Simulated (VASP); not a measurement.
Crystal: SiP7.

```
CELL_PARAMETERS angstrom
5.80288 0.00000 0.00000
-2.90144 5.02544 0.00000
0.00000 0.00000 5.77915
ATOMIC_POSITIONS crystal
Si 0.00000 0.00000 0.50000
P 0.50000 0.00000 0.29108
P 0.00000 0.50000 0.29108
P 0.50000 0.50000 0.29108
P 0.00000 0.50000 0.70892
P 0.50000 0.00000 0.70892
P 0.50000 0.50000 0.70892
P 0.00000 0.00000 0.00000
```

The cell was generated, and may not be a known phase.

```yaml
Program: VASP 6.6.1
Task: relaxation of cell and atoms
Functional: PBE
Potentials_or_basis: VASP PAW PBE potentials, release 64 (Si, P)
Cutoff: 500 eV
k_mesh: 3 × 3 × 3
Occupations: gaussian, width 0.2 eV
Spin: no spin polarisation
```

At the start: pressure -13.2 GPa; volume 21.07 Å³/atom.

Task: How do energy, volume and symmetry change on relaxing?

Result: Over 13 steps the energy falls by 295.0 meV/atom and the volume is 15.70 Å³/atom (-25.5 %); space group P6/mmm (No. 191, to 0.1 Å) before and after.

The path:
```csv
step,energy change (eV),largest force (eV/Å),pressure (GPa),volume (Å³)
1,0.0000,1.7171,-13.18,168.53
2,-1.2721,3.9659,8.20,129.43
3,-2.0566,0.5817,-3.45,141.61
4,-2.0579,0.6809,-3.10,141.10
5,-2.2751,0.0820,-1.03,131.71
6,-2.2751,0.0887,-1.07,131.84
7,-2.3070,0.3934,0.92,128.11
8,-2.3073,0.4247,1.14,127.73
9,-2.3345,0.2969,0.97,126.73
10,-2.3513,0.0416,1.09,123.71
11,-2.3565,0.1073,0.97,124.67
12,-2.3595,0.0483,-0.15,126.02
13,-2.3601,0.0036,0.17,125.62
```

Final structure:
```
Si P
1.0
     5.36169    0.00000    0.00000
    -2.68085    4.64336    0.00000
     0.00000    0.00000    5.04589
Si P
1 7
Direct
  0.00000 0.00000 0.50000
  0.50000 0.00000 0.28511
  0.00000 0.50000 0.28511
  0.50000 0.50000 0.28511
  0.00000 0.50000 0.71489
  0.50000 0.00000 0.71489
  0.50000 0.50000 0.71489
  0.00000 0.00000 0.00000
```

Caveat: the k points lie up to 0.45 Å⁻¹ apart in the final cell, too coarse for converged energies and pressures of a metal; the volume moved by over 15 % at a fixed basis, so the end points are rough; an odd number of electrons without spin polarisation forces a metal; a magnetic or distorted state may lie lower.

Timing: the PBE cell relaxation behind this (8 atoms in its input) took 8 min of wall time on one MPI rank of Intel Xeon 8481C. Command: `mpirun -np 1 vasp_std > vasp.out`. The host was shared, so the time is rough.
